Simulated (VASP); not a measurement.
Mg2C3:

```xyz
5
Lattice="2.4155 -2.3500 0.0000 2.4155 2.3500 0.0000 -1.2271 0.0000 4.8333" Properties=species:S:1:pos:R:3 pbc="T T T"
Mg    3.6601    0.0000    0.9720
Mg   -0.0561    0.0000    3.8613
C     1.1231    0.0000    1.2639
C     2.4808    0.0000    3.5694
C     1.8020    0.0000    2.4166
```

| Quantity | Value |
| --- | --- |
| Program | VASP 6.6.1 |
| Task | relaxation of cell and atoms |
| Functional | r2SCAN |
| Potentials or basis | VASP PAW PBE potentials, release 64 (Mg_sv, C) |
| Cutoff | 920 eV |
| k mesh | 6 × 6 × 4 |
| Occupations | gaussian, width 0.1 eV |
| Spin | no spin polarisation |

At the start: pressure -2.6 GPa; volume 10.97 Å³/atom.

Problem. How do energy, volume and symmetry change on relaxing?

Solution. Over 5 steps the energy falls by 2.5 meV/atom and the volume is 10.86 Å³/atom (-1.0 %); space group C2/m (No. 12, to 0.1 Å) before and after.

Step by step:
```
step  energy change (eV)  largest force (eV/Å)  pressure (GPa)  volume (Å³)
   1              0.0000                0.7733           -2.56        54.87
   2              0.1456                3.2929            8.27        53.49
   3             -0.0107                0.0527           -0.53        54.57
   4             -0.0107                0.0534           -0.47        54.56
   5             -0.0123                0.0386           -0.07        54.32
```

Final structure:
```xyz
5
Lattice="2.4044 -2.3433 -0.0004 2.4044 2.3433 -0.0004 -1.2223 0.0000 4.8207" Properties=species:S:1:pos:R:3 pbc="T T T"
Mg    3.6453    0.0000    0.9674
Mg   -0.0587    0.0000    3.8525
C     1.1235    0.0000    1.2678
C     2.4631    0.0000    3.5521
C     1.7933    0.0000    2.4099
```

Caveat: the PAW data sets were made with another functional, which shifts forces and pressure a little; the relaxation stopped at a loose force limit of 0.05 eV/Å, so its end isn't a converged minimum.

Cost: the r2SCAN cell relaxation behind this (5 atoms in its input) took 20 min of wall time on one MPI rank of Intel Xeon 6975P-C (Granite Rapids). Launch command: `mpirun -np 1 vasp_std > vasp.out`. The host was shared with other jobs.
